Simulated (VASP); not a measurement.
Input of a VASP 6.6.1 run:

File INCAR:

```
PREC = Accurate
ENCUT = 520
EDIFF = 1E-7
ISMEAR = 0
SIGMA = 0.1
LREAL = F
LASPH = T
NELM = 80
ALGO = Normal
ISIF = 2
LWAVE = F
LCHARG = F
GGA = PS
NBANDS = 12
```

Contents of KPOINTS:

```
Automatic mesh
0
Gamma
  20 20 20
```

Contents of POSCAR:

```
Cr
1.0
   -1.3928710850      1.3928710850      1.3928710850
    1.3928710850     -1.3928710850      1.3928710850
    1.3928710850      1.3928710850     -1.3928710850
Cr
1
Direct
    0.0000000000      0.0000000000      0.0000000000
```

Potentials or basis: VASP PAW PBE potentials, release 64 (Cr_pv).

Command:

```bash
$ cat potpaw_PBE.64/Cr_pv/POTCAR > POTCAR
$ mpirun -np 1 vasp_std > vasp.out
```

(1) Predict the band gap on the k mesh.

(2) Predict the pressure.

Answers

(1) zero (band 6 reaches 14.51 eV, above the bottom of band 7 at 10.80 eV).

(2) 8.6 GPa.

Caveat: the PAW data sets were made with another functional, which shifts forces and pressure a little; the run has no spin polarisation.

Run time: the PBEsol single point behind this needed 17 s of wall time on one MPI rank of Intel Xeon 6975P-C. The host was shared with other jobs, which can slow a run.
